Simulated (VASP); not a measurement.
# ErH (Fm-3m) in VASP: further runs

The runs below take ErH through single point, with PBEsol.

Program: VASP 6.6.1. These are calculated values, not measurements. Logs are shortened: lines on timing, memory, paths and dates and some standing lists are left out, and cuts for length are marked.

### 1 The cell of the first run

The structure is cubic, space group Fm-3m (No. 225). The conventional cell has a = 4.904 Å, b = 4.904 Å, c = 4.904 Å, α = 90.00°, β = 90.00°, γ = 90.00°. Er (site symmetry m-3m) has 6 H at 2.45 Å within 3.2 Å. H (site symmetry m-3m) has 6 Er at 2.45 Å within 3.2 Å.

### 2 Single point, PBEsol, collinear spin, ferromagnetic start

The input, INCAR:

```
SYSTEM = ErH
ALGO = Normal
EDIFF = 1E-6
ENCUT = 600
GGA = PS
GGA_COMPAT = .FALSE.
ISIF = 2
ISMEAR = -1
ISPIN = 2
LASPH = .TRUE.
LCHARG = .FALSE.
LMAXMIX = 6
LORBIT = 11
LREAL = .FALSE.
LWAVE = .FALSE.
MAGMOM = 2.1 0
NBANDS = 22
NELM = 200
PREC = Accurate
SIGMA = 0.15
```

The input, KPOINTS:

```
k-points
0
G
  8 8 8
  0 0 0
```

The input, POSCAR:

```
ErH
1.0
    0.0000000000      2.4519819271      2.4519819271
    2.4519819271      0.0000000000      2.4519819271
    2.4519819271      2.4519819271      0.0000000000
Er H
1 1
Direct
    0.0000000000      0.0000000000      0.0000000000
    0.5000000000      0.5000000000      0.5000000000
```

Potentials or basis: VASP PAW PBE potentials, release 64 (Er, H).

Command:

```bash
> cat potpaw_PBE.64/Er/POTCAR potpaw_PBE.64/H/POTCAR > POTCAR
> mpirun -np 1 vasp_std > vasp.out
```

OUTCAR:

```text
SYSTEM = ErH
   EDIFF = 1E-6
   ENCUT = 600
   GGA = PS
   ISIF = 2
   ISMEAR = -1
   ISPIN = 2
   LASPH = .TRUE.
   LORBIT = 11
   LREAL = .FALSE.
   NELM = 200
   PREC = Accurate

 ion  position               nearest neighbor table
   1  0.000  0.000  0.000-
   2  0.500  0.500  0.500-

  LATTYP: Found a face centered cubic cell.
 ALAT       =     4.9039638542

  Lattice vectors:

 A1 = (   0.0000000000,   2.4519819271,   2.4519819271)
 A2 = (   2.4519819271,   0.0000000000,   2.4519819271)
 A3 = (   2.4519819271,   2.4519819271,   0.0000000000)

Analysis of symmetry for initial positions (statically):
=====================================================================
 Subroutine PRICEL returns:
 Original cell was already a primitive cell.

 Routine SETGRP: Setting up the symmetry group for a
 face centered cubic supercell.

 Subroutine GETGRP returns: Found 48 space group operations
 (whereof 48 operations were pure point group operations)
 out of a pool of 48 trial point group operations.

The static configuration has the point symmetry O_h .

Analysis of symmetry for dynamics (positions and initial velocities):
=====================================================================
 Subroutine PRICEL returns:
 Original cell was already a primitive cell.

 Routine SETGRP: Setting up the symmetry group for a
 face centered cubic supercell.

 Subroutine GETGRP returns: Found 48 space group operations
 (whereof 48 operations were pure point group operations)
 out of a pool of 48 trial point group operations.

The dynamic configuration has the point symmetry O_h .

Analysis of structural, dynamic, and magnetic symmetry:
=====================================================================
 Subroutine PRICEL returns:
 Original cell was already a primitive cell.

 Routine SETGRP: Setting up the symmetry group for a
 face centered cubic supercell.

 Subroutine GETGRP returns: Found 48 space group operations
 (whereof 48 operations were pure point group operations)
 out of a pool of 48 trial point group operations.

The overall configuration has the point symmetry O_h .

 Subroutine INISYM returns: Found 48 space group operations
 (whereof 48 operations are pure point group operations),
 and found     1 'primitive' translations

----------------------------------------------------------------------------------------

                                     Primitive cell

  volume of cell :      29.4837

  direct lattice vectors                    reciprocal lattice vectors
     0.000000000  2.451981927  2.451981927    -0.203916674  0.203916674  0.203916674
     2.451981927  0.000000000  2.451981927     0.203916674 -0.203916674  0.203916674
     2.451981927  2.451981927  0.000000000     0.203916674  0.203916674 -0.203916674

  length of vectors
     3.467626096  3.467626096  3.467626096     0.353194040  0.353194040  0.353194040

  position of ions in fractional coordinates (direct lattice)
     0.000000000  0.000000000  0.000000000
     0.500000000  0.500000000  0.500000000

  ion indices of the primitive-cell ions
   primitive index   ion index
                 1           1
                 2           2

----------------------------------------------------------------------------------------

 KPOINTS: k-points

Automatic generation of k-mesh.
 Grid dimensions read from file:
 generate k-points for:    8    8    8

 Generating k-lattice:

  Cartesian coordinates                     Fractional coordinates (reciprocal lattice)
    -0.025489584  0.025489584  0.025489584     0.125000000  0.000000000  0.000000000
     0.025489584 -0.025489584  0.025489584     0.000000000  0.125000000  0.000000000
     0.025489584  0.025489584 -0.025489584     0.000000000  0.000000000  0.125000000

  Length of vectors
     0.044149255  0.044149255  0.044149255

  Shift w.r.t. Gamma in fractional coordinates (k-lattice)
     0.000000000  0.000000000  0.000000000

 Subroutine IBZKPT returns following result:
 ===========================================

 Found     29 irreducible k-points:

 Following reciprocal coordinates:
            Coordinates               Weight
  0.000000  0.000000  0.000000      1.000000
  0.125000  0.000000  0.000000      8.000000
  0.250000  0.000000  0.000000      8.000000
  0.375000  0.000000  0.000000      8.000000
  0.500000  0.000000  0.000000      4.000000
  0.125000  0.125000  0.000000      6.000000
[... 16 lines left out ...]
  0.500000  0.250000  0.125000     48.000000
 -0.375000  0.250000  0.125000     24.000000
 [... further k-points ...]
   k-points           NKPTS =     29   k-points in BZ     NKDIM =     29   number of bands    NBANDS=     22
   number of dos      NEDOS =    301   number of ions     NIONS =      2
   total plane-waves  NPLWV =  21952
   dimension x,y,z NGX =    28 NGY =   28 NGZ =   28
   dimension x,y,z NGXF=    56 NGYF=   56 NGZF=   56
   ions per type =               1   1
   NGX,Y,Z   is equivalent  to a cutoff of  13.42, 13.42, 13.42 a.u.
   NGXF,Y,Z  is equivalent  to a cutoff of  26.85, 26.85, 26.85 a.u.
 SYSTEM =  ErH
   PREC   = accura    normal or accurate (medium, high low for compatibility)
   ISTART =      0    job   : 0-new  1-cont  2-samecut
   ICHARG =      2    charge: 1-file 2-atom 10-const
   ISPIN  =      2    spin polarized calculation?
   LNONCOLLINEAR =      F non collinear calculations
   LSORBIT =      F    spin-orbit coupling
   LASPH  =      T    aspherical Exc in radial PAW
   ENCUT  =  600.0 eV  44.10 Ry    6.64 a.u.   6.93  6.93  6.93*2*pi/ulx,y,z
   NELM   =    200;   NELMIN=  2; NELMDL= -5     # of ELM steps
   EDIFF  = 0.1E-05   stopping-criterion for ELM
   LREAL  =      F    real-space projection
   EDIFFG = 0.1E-04   stopping-criterion for IOM
   NSW    =      0    number of steps for IOM
   IBRION =     -1    ionic relax: 0-MD 1-quasi-New 2-CG
   NFREE  =      0    steps in history (QN), initial steepest desc. (CG)
   ISIF   =      2    stress and relaxation
   ISYM   =      2    0-nonsym 1-usesym 2-fastsym
   POTIM  = 0.5000    time-step for ionic-motion
   TEBEG  =    0.0;   TEEND  =   0.0 temperature during run
   PSTRESS=    0.0 pullay stress
   NELECT =      23.0000    total number of electrons
   NUPDOWN=      -1.0000    fix difference up-down
   EMIN   =  10.00;   EMAX   =-10.00  energy-range for DOS
   EFERMI =   0.00;   METHOD = LEGACY
   ISMEAR =    -1;   SIGMA  =   0.15  broadening in eV -4-tet -1-fermi 0-gaus
   EFERMI_NEDOS =   21; number of points for ismear=-14 and -15
   IALGO  =     38    algorithm
   IMIX   =      4    mixing-type and parameters
     AMIX     =   0.40;   BMIX     =  1.00
     AMIX_MAG =   1.60;   BMIX_MAG =  1.00
  volume/ion in A,a.u.               =      14.74        99.48
  Fermi-wavevector in a.u.,A,eV,Ry     =   1.507036  2.847884 30.900958  2.271156
  Thomas-Fermi vector in A             =   2.617675
   LORBIT       =     11    0 simple, 1 ext, 2 COOP (PROOUT), +10 PAW based schemes
   GGA     = PS    functional components
   LHFCALC =     F    Hartree Fock is set to
   AEXX    =    0.0000 exact exchange contribution
   IVDW    =     0    specifies the selected vdW correction
   LEPSILON=     F    determine dielectric tensor
   LRPA    =     F    only Hartree local field effects (RPA)
 spin polarized calculation
  energy-cutoff  :      600.00
  volume of cell :       29.48
 maximum number of plane-waves:       995
   NGX = 13   NGY = 13   NGZ = 13

 number of electron      22.9999999 magnetization       2.3760518

 Free energy of the ion-electron system (eV)
  ---------------------------------------------------
  ext. energy  EPLUGINS =         0.00000000
  ---------------------------------------------------
  free energy    TOTEN  =        -9.71670666 eV

  energy without entropy =       -9.19018452  energy(sigma->0) =       -9.45344559

 E-fermi :   2.9698     XC(G=0): -11.0386

 val. band max:        2.9685074158   @ k =   0.3750   0.2500   0.0000
 cond. band min:       2.9700611312   @ k =   0.3750   0.1250   0.0000
 fundamental gap:      0.0015537154
 Fermi energy:         2.9698118622

 spin component 1

 k-point     1 :       0.0000    0.0000    0.0000
  band No.  band energies     occupation
      1     -46.2182      1.00000
      2     -19.9718      1.00000
      3     -19.9718      1.00000
      4     -19.9718      1.00000
      5      -4.8314      1.00000
      6       0.5072      1.00000
[... 14 lines left out ...]
     21      14.9497      0.00000
     22      14.9497      0.00000

 k-point     2 :       0.1250    0.0000    0.0000
  band No.  band energies     occupation
      1     -46.2099      1.00000
      2     -20.0975      1.00000
      3     -19.9861      1.00000
      4     -19.9861      1.00000
      5      -4.4266      1.00000
      6       0.5176      1.00000
[... 14 lines left out ...]
     21      15.9780      0.00000
     22      16.3851      0.00000

 k-point     3 :       0.2500    0.0000    0.0000
  band No.  band energies     occupation
      1     -46.1895      1.00000
      2     -20.3873      1.00000
      3     -20.0204      1.00000
      4     -20.0204      1.00000
      5      -3.3555      1.00000
      6       0.5504      1.00000
[... 14 lines left out ...]
     21      18.3730      0.00000
     22      18.3730      0.00000
[... 476 lines left out ...]
 k-point    23 :       0.5000    0.2500    0.1250
  band No.  band energies     occupation
      1     -46.1581      1.00000
      2     -20.5924      1.00000
      3     -20.2470      1.00000
      4     -20.1103      1.00000
      5      -1.9451      1.00000
      6       0.6287      1.00000
[... 14 lines left out ...]
     21      18.7939      0.00000
     22      19.4386      0.00000

 k-point    24 :      -0.3750    0.2500    0.1250
  band No.  band energies     occupation
      1     -46.1513      1.00000
      2     -20.6524      1.00000
      3     -20.2728      1.00000
      4     -20.1342      1.00000
      5      -1.5564      1.00000
      6       0.6527      1.00000
[... 14 lines left out ...]
     21      17.0343      0.00000
     22      21.4154      0.00000

 [... further k-points ...]

 spin component 2

 k-point     1 :       0.0000    0.0000    0.0000
  band No.  band energies     occupation
      1     -45.1855      1.00000
      2     -19.2322      1.00000
      3     -19.2322      1.00000
      4     -19.2322      1.00000
      5      -4.8105      1.00000
      6       2.7319      0.83002
[... 14 lines left out ...]
     21      15.0601      0.00000
     22      15.0601      0.00000

 k-point     2 :       0.1250    0.0000    0.0000
  band No.  band energies     occupation
      1     -45.1763      1.00000
      2     -19.3700      1.00000
      3     -19.2476      1.00000
      4     -19.2476      1.00000
      5      -4.3964      1.00000
      6       2.6936      0.86311
[... 14 lines left out ...]
     21      16.1025      0.00000
     22      16.4855      0.00000

 k-point     3 :       0.2500    0.0000    0.0000
  band No.  band energies     occupation
      1     -45.1540      1.00000
      2     -19.6862      1.00000
      3     -19.2845      1.00000
      4     -19.2845      1.00000
      5      -3.3061      1.00000
      6       2.5955      0.92383
[... 14 lines left out ...]
     21      18.5255      0.00000
     22      18.5255      0.00000
[... 476 lines left out ...]
 k-point    23 :       0.5000    0.2500    0.1250
  band No.  band energies     occupation
      1     -45.1194      1.00000
      2     -19.9077      1.00000
      3     -19.5307      1.00000
      4     -19.3818      1.00000
      5      -1.8748      1.00000
      6       2.0854      0.99726
[... 14 lines left out ...]
     21      18.9677      0.00000
     22      19.5716      0.00000

 k-point    24 :      -0.3750    0.2500    0.1250
  band No.  band energies     occupation
      1     -45.1120      1.00000
      2     -19.9723      1.00000
      3     -19.5587      1.00000
      4     -19.4077      1.00000
      5      -1.4702      1.00000
      6       1.7207      0.99976
[... 14 lines left out ...]
     21      17.2020      0.00000
     22      21.4648      0.00000

 [... further k-points ...]

------------------------ aborting loop because EDIFF is reached ----------------------------------------

  FORCE on cell =-STRESS in cart. coord.  units (eV):
  Direction    XX          YY          ZZ          XY          YZ          ZX
  --------------------------------------------------------------------------------------
  -------------------------------------------------------------------------------------
  Total       -0.3913430     -0.3913430     -0.3913430      0.0000000      0.0000000      0.0000000
  in kB      -21.2660280    -21.2660280    -21.2660280      0.0000000      0.0000000      0.0000000
  external PRESSURE =     -21.2660280 kB  Pullay stress =       0.0000000 kB

 VOLUME and BASIS-vectors are now :
 -----------------------------------------------------------------------------
  energy-cutoff  :      600.00
  volume of cell :       29.48
      direct lattice vectors                 reciprocal lattice vectors
     0.000000000  2.451981927  2.451981927    -0.203916674  0.203916674  0.203916674
     2.451981927  0.000000000  2.451981927     0.203916674 -0.203916674  0.203916674
     2.451981927  2.451981927  0.000000000     0.203916674  0.203916674 -0.203916674

 POSITION                                       TOTAL-FORCE (eV/Angst)
 -----------------------------------------------------------------------------------
      0.00000      0.00000      0.00000        -0.000000     -0.000000     -0.000000
      2.45198      2.45198      2.45198         0.000000      0.000000      0.000000
 -----------------------------------------------------------------------------------
    total drift:                               -0.000000     -0.000000     -0.000000

  FREE ENERGIE OF THE ION-ELECTRON SYSTEM (eV)
  ---------------------------------------------------
  free  energy   TOTEN  =        -9.7167066565 eV

  energy  without entropy=       -9.1901845178  energy(sigma->0) =       -9.45344559

 total charge

# of ion       s       p       d       f       tot
--------------------------------------------------
    1        2.101   5.754   0.474  11.358  19.686
    2        0.495   0.008   0.000   0.000   0.503
--------------------------------------------------
tot          2.596   5.762   0.474  11.358  20.190

 magnetization (x)

# of ion       s       p       d       f       tot
--------------------------------------------------
    1        0.000  -0.022   0.011   2.410   2.400
    2       -0.002  -0.000   0.000   0.000  -0.002
--------------------------------------------------
tot         -0.002  -0.022   0.011   2.410   2.398
```

Wall time 1.9 min (1 thread of Intel Xeon (Emerald Rapids), shared host); peak memory 0.21 GiB.

Results:

- Free energy: -9.7167 eV
- Pressure: -2.1 GPa
- Net moment: 2.38 μB per cell
- Site moments: Er +2.40; H -0.00 μB
- Valence electrons inside the program's atomic spheres: Er 19.69; H 0.50

Levels at points of the mesh, in eV from the Fermi level:
Spin up:
```tsv
k point	band 11	band 12	band 13	band 14	band 15	band 16
(0.00, 0.00, 0.00)	-1.68	-1.68	2.55	2.55	2.55	5.04
(0.50, 0.00, 0.00)	-1.81	-1.81	-1.67	1.94	1.94	6.81
(0.50, 0.50, 0.00)	-1.81	-1.81	-0.67	2.39	7.02	7.75
```
Spin down:
```
           k point  band 6  band 7  band 8  band 9  band 10  band 11  band 12  band 13  band 14  band 15
(0.00, 0.00, 0.00)   -0.24   -0.24   -0.24   -0.11    -0.11    -0.11    -0.05     2.70     2.70     2.70
(0.50, 0.00, 0.00)   -2.38   -0.42   -0.42   -0.23    -0.08     0.06     0.06     0.25     2.08     2.08
(0.50, 0.50, 0.00)   -0.61   -0.41   -0.41   -0.41    -0.06     0.03     0.03     0.26     2.55     7.34
```

Caveat: the magnetic or orbital state may not be the lowest; the PAW data sets were made with another functional, which shifts forces and pressure a little; spin-orbit coupling is left out, which moves the levels of the heavy elements; semilocal functionals describe open f shells poorly, which spoils levels, moments and volumes. The state reached can hang on the start; a lower one may exist.

### 3 Single point, PBEsol, collinear spin, ferromagnetic start

This run uses another cell than the first one, of 13.87 Å³/atom.

The input, INCAR:

```
PREC = Accurate
ENCUT = 600
EDIFF = 1E-6
ISMEAR = -1
SIGMA = 0.15
LREAL = F
LASPH = T
NELM = 200
ALGO = Normal
ISIF = 2
LWAVE = F
LCHARG = F
ISPIN = 2
MAGMOM = 2.1 0
LORBIT = 11
LMAXMIX = 6
GGA = PS
NBANDS = 22
GGA_COMPAT = F
```

The input, KPOINTS:

```
Automatic mesh
0
Gamma
  8 8 8
```

The input, POSCAR:

```
ErH
1.0
    0.0000000000      2.4029290725      2.4029290725
    2.4029290725      0.0000000000      2.4029290725
    2.4029290725      2.4029290725      0.0000000000
Er H
1 1
Direct
    0.0000000000      0.0000000000      0.0000000000
    0.5000000000      0.5000000000      0.5000000000
```

Potentials or basis: VASP PAW PBE potentials, release 64 (Er, H).

Command:

```bash
> cat potpaw_PBE.64/Er/POTCAR potpaw_PBE.64/H/POTCAR > POTCAR
> mpirun -np 1 vasp_std > vasp.out
```

It took 4.2 min on 1 thread of Intel Xeon (Emerald Rapids), shared host; peak memory 0.21 GiB.

Results (log left out):

```
Free energy                                           : -9.7242 eV
Pressure                                              : 0.9 GPa
Net moment                                            : 2.39 μB per cell
Site moments                                          : Er +2.41; H -0.00 μB
Valence electrons inside the program's atomic spheres : Er 19.72; H 0.52
```

Levels at points of the mesh, in eV from the Fermi level:
Spin up:
| k point | band 11 | band 12 | band 13 | band 14 | band 15 | band 16 |
| --- | --- | --- | --- | --- | --- | --- |
| (0.00, 0.00, 0.00) | -1.68 | -1.68 | 2.61 | 2.61 | 2.61 | 5.25 |
| (0.50, 0.00, 0.00) | -1.83 | -1.83 | -1.67 | 1.96 | 1.96 | 7.20 |
| (0.50, 0.50, 0.00) | -1.82 | -1.82 | -0.80 | 2.75 | 7.38 | 8.18 |
Spin down:
| k point | band 8 | band 9 | band 10 | band 11 | band 12 | band 13 |
| --- | --- | --- | --- | --- | --- | --- |
| (0.00, 0.00, 0.00) | -0.22 | -0.12 | -0.12 | -0.12 | -0.08 | 2.76 |
| (0.50, 0.00, 0.00) | -0.42 | -0.21 | -0.08 | 0.06 | 0.06 | 0.27 |
| (0.50, 0.50, 0.00) | -0.41 | -0.41 | -0.06 | 0.04 | 0.04 | 0.27 |

Caveat: the magnetic or orbital state may not be the lowest; the PAW data sets were made with another functional, which shifts forces and pressure a little; spin-orbit coupling is left out, which moves the levels of the heavy elements; semilocal functionals describe open f shells poorly, which spoils levels, moments and volumes. The state reached can hang on the start; a lower one may exist.
